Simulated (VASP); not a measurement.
# AlAs in VASP: single point with PBE

Aim: the single point of AlAs with PBE.

All numbers are computed with VASP 6.6.1; they aren't measurements. Logs are shortened: lines on timing, memory, paths and dates and some standing lists are left out, and cuts for length are marked.

## Step 1: The cell of the first run

The cell holds a slab with vacuum, 12 atoms: a = 4.050 Å, b = 5.728 Å, c = 30.264 Å, α = 90.00°, β = 90.00°, γ = 90.00°.

## Step 2: Single point, PBE

File INCAR:

```
SYSTEM = AlAs
ALGO     = Normal         ! electronic algorithm
DIPOL    = 0.5 0.5 0.361
EDIFF    = 1E-6           ! SCF threshold, eV
ENCUT    = 400            ! plane-wave cutoff, eV
GGA      = PE             ! functional
GGA_COMPAT= .False.      
IDIPOL   = 3            
ISIF     = 2              ! what is computed and relaxed
ISMEAR   = 0              ! smearing method
LASPH    = .True.         ! aspherical terms in the spheres
LCHARG   = .True.         ! write CHGCAR
LDIPOL   = .True.       
LELF     = .True.         ! ELF
LREAL    = .False.        ! projectors in reciprocal space
LVACPOTAV= .True.       
LVHAR    = .True.       
LWAVE    = .False.        ! write WAVECAR
NBANDS   = 36             ! bands
NELM     = 120            ! most SCF steps
NELMDL   = -8           
PREC     = Accurate       ! precision mode
SIGMA    = 0.05           ! smearing width, eV
```

File KPOINTS:

```
k-points
0
Gamma
  8 6 1
  0 0 0
```

File POSCAR:

```
AlAs
1.0
    4.0501042805      0.0000000000      0.0000000000
    0.0000000000      5.7277124269      0.0000000000
    0.0000000000      0.0000000000     30.2636545456
Al As
6 6
Direct
    0.0000000000      0.0694981108      0.2096075433
    0.5000000000      0.4880617329      0.2572798183
    0.0000000000     -0.0058922740      0.3275124830
    0.5000000000      0.4932384239      0.3943227875
    0.0000000000     -0.0008369490      0.4592486408
    0.5000000000      0.4650321211      0.5333436783
    0.5000000000      0.2734744431      0.1859626791
    0.0000000000      0.7395210732      0.2606245342
    0.5000000000      0.2466513018      0.3265890300
    0.0000000000      0.7421575754      0.3938432384
    0.5000000000      0.2455799046      0.4618835685
    1.0000000000      0.7441085624      0.5255783036
```

Potentials or basis: VASP PAW PBE potentials, release 64 (Al, As).

Started as:

```console
cat potpaw_PBE.64/Al/POTCAR potpaw_PBE.64/As/POTCAR > POTCAR
mpirun -np 1 vasp_std > vasp.out
```

OUTCAR:

```text
SYSTEM = AlAs
   EDIFF = 1E-6
   ENCUT = 400
   GGA = PE
   ISIF = 2
   ISMEAR = 0
   LASPH = .True.
   LREAL = .False.
   NELM = 120
   NELMDL = -8
   PREC = Accurate

 ion  position               nearest neighbor table
   1  0.000  0.069  0.210-   8 2.44   7 2.44   7 2.44
   2  0.500  0.488  0.257-   7 2.48   8 2.49   8 2.49   9 2.51
   3  0.000  0.994  0.328-  10 2.47   9 2.49   9 2.49   8 2.49
   4  0.500  0.493  0.394-  10 2.48  10 2.48  11 2.49   9 2.49
   5  0.000  0.999  0.459-  10 2.47  11 2.47  11 2.47  12 2.48
   6  0.500  0.465  0.533-  11 2.50  12 2.59  12 2.59
   7  0.500  0.273  0.186-   1 2.44   1 2.44   2 2.48
   8  0.000  0.740  0.261-   1 2.44   2 2.49   2 2.49   3 2.49
   9  0.500  0.247  0.327-   3 2.49   3 2.49   4 2.49   2 2.51
  10  0.000  0.742  0.394-   5 2.47   3 2.47   4 2.48   4 2.48
  11  0.500  0.246  0.462-   5 2.47   5 2.47   4 2.49   6 2.50
  12  0.000  0.744  0.526-   5 2.48   6 2.59   6 2.59

  LATTYP: Found a simple orthorhombic cell.
 ALAT       =     4.0501042805
 B/A-ratio  =     1.4142135684
 C/A-ratio  =     7.4723148960

  Lattice vectors:

 A1 = (   4.0501042805,   0.0000000000,   0.0000000000)
 A2 = (   0.0000000000,   5.7277124269,   0.0000000000)
 A3 = (   0.0000000000,   0.0000000000,  30.2636545456)

Analysis of symmetry for initial positions (statically):
=====================================================================
 Subroutine PRICEL returns:
 Original cell was already a primitive cell.

 Routine SETGRP: Setting up the symmetry group for a
 simple orthorhombic supercell.

 Subroutine GETGRP returns: Found  2 space group operations
 (whereof  2 operations were pure point group operations)
 out of a pool of  8 trial point group operations.

The static configuration has the point symmetry C_1h.

Analysis of symmetry for dynamics (positions and initial velocities):
=====================================================================
 Subroutine PRICEL returns:
 Original cell was already a primitive cell.

 Routine SETGRP: Setting up the symmetry group for a
 simple orthorhombic supercell.

 Subroutine GETGRP returns: Found  2 space group operations
 (whereof  2 operations were pure point group operations)
 out of a pool of  8 trial point group operations.

The dynamic configuration has the point symmetry C_1h.

 Subroutine INISYM returns: Found  2 space group operations
 (whereof  2 operations are pure point group operations),
 and found     1 'primitive' translations

----------------------------------------------------------------------------------------

                                     Primitive cell

  volume of cell :     702.0512

  direct lattice vectors                    reciprocal lattice vectors
     4.050104281  0.000000000  0.000000000     0.246907223  0.000000000  0.000000000
     0.000000000  5.727712427  0.000000000     0.000000000  0.174589771  0.000000000
     0.000000000  0.000000000 30.263654546     0.000000000  0.000000000  0.033042936

  length of vectors
     4.050104281  5.727712427 30.263654546     0.246907223  0.174589771  0.033042936

  position of ions in fractional coordinates (direct lattice)
     0.000000000  0.069498111  0.209607543
     0.500000000  0.488061733  0.257279818
     0.000000000  0.994107726  0.327512483
     0.500000000  0.493238424  0.394322788
     0.000000000  0.999163051  0.459248641
     0.500000000  0.465032121  0.533343678
     0.500000000  0.273474443  0.185962679
     0.000000000  0.739521073  0.260624534
     0.500000000  0.246651302  0.326589030
     0.000000000  0.742157575  0.393843238
     0.500000000  0.245579905  0.461883568
     0.000000000  0.744108562  0.525578304

  ion indices of the primitive-cell ions
   primitive index   ion index
                 1           1
                 2           2
                 3           3
                 4           4
                 5           5
                 6           6
                 7           7
                 8           8
                 9           9
                10          10
                11          11
                12          12

----------------------------------------------------------------------------------------

 KPOINTS: k-points

Automatic generation of k-mesh.
 Grid dimensions read from file:
 generate k-points for:    8    6    1

 Generating k-lattice:

  Cartesian coordinates                     Fractional coordinates (reciprocal lattice)
     0.030863403  0.000000000  0.000000000     0.125000000  0.000000000  0.000000000
     0.000000000  0.029098295  0.000000000     0.000000000  0.166666667  0.000000000
     0.000000000  0.000000000  0.033042936     0.000000000  0.000000000  1.000000000

  Length of vectors
     0.030863403  0.029098295  0.033042936

  Shift w.r.t. Gamma in fractional coordinates (k-lattice)
     0.000000000  0.000000000  0.000000000

 Subroutine IBZKPT returns following result:
 ===========================================

 Found     20 irreducible k-points:

 Following reciprocal coordinates:
            Coordinates               Weight
  0.000000  0.000000  0.000000      1.000000
  0.125000  0.000000  0.000000      2.000000
  0.250000  0.000000  0.000000      2.000000
  0.375000  0.000000  0.000000      2.000000
  0.500000  0.000000  0.000000      1.000000
  0.000000  0.166667  0.000000      2.000000
[... 12 lines left out ...]
  0.375000  0.500000  0.000000      2.000000
  0.500000  0.500000  0.000000      1.000000
   k-points           NKPTS =     20   k-points in BZ     NKDIM =     20   number of bands    NBANDS=     36
   number of dos      NEDOS =    301   number of ions     NIONS =     12
   total plane-waves  NPLWV = 224000
   dimension x,y,z NGX =    28 NGY =   40 NGZ =  200
   dimension x,y,z NGXF=    56 NGYF=   80 NGZF=  400
   ions per type =               6   6
   NGX,Y,Z   is equivalent  to a cutoff of  11.49, 11.61, 10.99 a.u.
   NGXF,Y,Z  is equivalent  to a cutoff of  22.99, 23.22, 21.97 a.u.
 SYSTEM =  AlAs
   PREC   = accura    normal or accurate (medium, high low for compatibility)
   ISTART =      0    job   : 0-new  1-cont  2-samecut
   ICHARG =      2    charge: 1-file 2-atom 10-const
   ISPIN  =      1    spin polarized calculation?
   LNONCOLLINEAR =      F non collinear calculations
   LSORBIT =      F    spin-orbit coupling
   LASPH  =      T    aspherical Exc in radial PAW
   ENCUT  =  400.0 eV  29.40 Ry    5.42 a.u.   6.60  9.34 49.35*2*pi/ulx,y,z
   NELM   =    120;   NELMIN=  2; NELMDL= -8     # of ELM steps
   EDIFF  = 0.1E-05   stopping-criterion for ELM
   LREAL  =      F    real-space projection
   EDIFFG = 0.1E-04   stopping-criterion for IOM
   NSW    =      0    number of steps for IOM
   IBRION =     -1    ionic relax: 0-MD 1-quasi-New 2-CG
   NFREE  =      0    steps in history (QN), initial steepest desc. (CG)
   ISIF   =      2    stress and relaxation
   ISYM   =      2    0-nonsym 1-usesym 2-fastsym
   POTIM  = 0.5000    time-step for ionic-motion
   TEBEG  =    0.0;   TEEND  =   0.0 temperature during run
   PSTRESS=    0.0 pullay stress
   NELECT =      48.0000    total number of electrons
   NUPDOWN=      -1.0000    fix difference up-down
   EMIN   =  10.00;   EMAX   =-10.00  energy-range for DOS
   EFERMI =   0.00;   METHOD = LEGACY
   ISMEAR =     0;   SIGMA  =   0.05  broadening in eV -4-tet -1-fermi 0-gaus
   EFERMI_NEDOS =   21; number of points for ismear=-14 and -15
   IALGO  =     38    algorithm
   IMIX   =      4    mixing-type and parameters
     AMIX     =   0.40;   BMIX     =  1.00
     AMIX_MAG =   1.60;   BMIX_MAG =  1.00
  volume/ion in A,a.u.               =      58.50       394.81
  Fermi-wavevector in a.u.,A,eV,Ry     =   0.669420  1.265021  6.097094  0.448124
  Thomas-Fermi vector in A             =   1.744630
   LORBIT       =      0    0 simple, 1 ext, 2 COOP (PROOUT), +10 PAW based schemes
   GGA     = PE    functional components
   LHFCALC =     F    Hartree Fock is set to
   AEXX    =    0.0000 exact exchange contribution
   IVDW    =     0    specifies the selected vdW correction
   LEPSILON=     F    determine dielectric tensor
   LRPA    =     F    only Hartree local field effects (RPA)
 non-spin polarized calculation
 Gauss-broadening in eV      SIGMA  =   0.05
  energy-cutoff  :      400.00
  volume of cell :      702.05
 maximum number of plane-waves:     12815
 NGX is ok and might be reduce to    28
   NGX = 13   NGY = 19   NGZ = 99

 number of electron      48.0000005 magnetization

 dipolmoment           0.000000      0.000000     -0.039391 electrons x Angstroem

 Free energy of the ion-electron system (eV)
  ---------------------------------------------------
  ext. energy  EPLUGINS =         0.00000000
  ---------------------------------------------------
  free energy    TOTEN  =       -52.95587695 eV

  energy without entropy =      -52.95587694  energy(sigma->0) =      -52.95587695

 E-fermi :  -1.1128     XC(G=0):  -4.1125

 val. band max:       -1.2850969999   @ k =   0.0000   0.0000   0.0000
 cond. band min:      -0.9405578300   @ k =   0.5000   0.5000   0.0000
 fundamental gap:      0.3445391699
 Fermi energy:        -1.1127569071

 k-point     1 :       0.0000    0.0000    0.0000
  band No.  band energies     occupation
      1     -13.1447      2.00000
      2     -12.7099      2.00000
      3     -12.0794      2.00000
      4     -11.5681      2.00000
      5     -11.4018      2.00000
      6     -10.9730      2.00000
[... 28 lines left out ...]
     35       2.7593      0.00000
     36       2.8087      0.00000
[... 710 lines left out ...]
      6     -10.6622      2.00000
[... 28 lines left out ...]
     35       2.9325      0.00000
     36       3.1561      0.00000

------------------------ aborting loop because EDIFF is reached ----------------------------------------

  FORCE on cell =-STRESS in cart. coord.  units (eV):
  Direction    XX          YY          ZZ          XY          YZ          ZX
  --------------------------------------------------------------------------------------
  -------------------------------------------------------------------------------------
  Total       -2.6853097     -3.2372022     -0.0302426      0.0000000      1.8082499      0.0000000
  in kB       -6.1282460     -7.3877403     -0.0690178      0.0000000      4.1266748      0.0000000
  external PRESSURE =      -4.5283347 kB  Pullay stress =       0.0000000 kB

 VOLUME and BASIS-vectors are now :
 -----------------------------------------------------------------------------
  energy-cutoff  :      400.00
  volume of cell :      702.05
      direct lattice vectors                 reciprocal lattice vectors
     4.050104281  0.000000000  0.000000000     0.246907223  0.000000000  0.000000000
     0.000000000  5.727712427  0.000000000     0.000000000  0.174589771  0.000000000
     0.000000000  0.000000000 30.263654546     0.000000000  0.000000000  0.033042936

 POSITION                                       TOTAL-FORCE (eV/Angst)
 -----------------------------------------------------------------------------------
      0.00000      0.39807      6.34349         0.000000     -0.034366      0.009875
      2.02505      2.79548      7.78623         0.000000      0.056185     -0.016307
      0.00000      5.69396      9.91172         0.000000     -0.081718     -0.001649
      2.02505      2.82513     11.93365         0.000000      0.224778     -0.120072
      0.00000      5.72292     13.89854         0.000000     -0.470646     -0.021937
      2.02505      2.66357     16.14093         0.000000      1.774077     -1.559977
      2.02505      1.56638      5.62791         0.000000      0.012361     -0.007559
      0.00000      4.23576      7.88745         0.000000     -0.002205     -0.035109
      2.02505      1.41275      9.88378         0.000000     -0.049539      0.046355
      0.00000      4.25087     11.91914         0.000000      0.012751     -0.105942
      2.02505      1.40661     13.97828         0.000000     -0.435048      0.362884
      0.00000      4.26204     15.90592         0.000000     -1.006631      1.449436
 -----------------------------------------------------------------------------------
    total drift:                               -0.000000      0.000285     -0.000133

  FREE ENERGIE OF THE ION-ELECTRON SYSTEM (eV)
  ---------------------------------------------------
  free  energy   TOTEN  =       -52.9558769530 eV

  energy  without entropy=      -52.9558769447  energy(sigma->0) =      -52.95587695

 vacuum level on the upper side and lower side of the slab         3.329         3.636
```

Run time: 13 min. Hardware: 1 thread of Oxide Virtual Turin-like, shared host; peak memory 0.63 GiB.

Results:

- Free energy: -52.9559 eV
- Largest force: 2.362 eV/Å
- Band gap on the k mesh: 0.34 eV (least direct gap 0.42 eV)

Forces on the atoms (eV/Å):
```
Al   0.000 -0.034  0.010
Al   0.000  0.056 -0.016
Al   0.000 -0.082 -0.002
Al   0.000  0.225 -0.120
Al   0.000 -0.471 -0.022
Al   0.000  1.774 -1.560
As   0.000  0.012 -0.008
As   0.000 -0.002 -0.035
As   0.000 -0.050  0.046
As   0.000  0.013 -0.106
As   0.000 -0.435  0.363
As   0.000 -1.007  1.449
```

Caveat: semilocal functionals underestimate gaps, and a narrow one can read as zero.
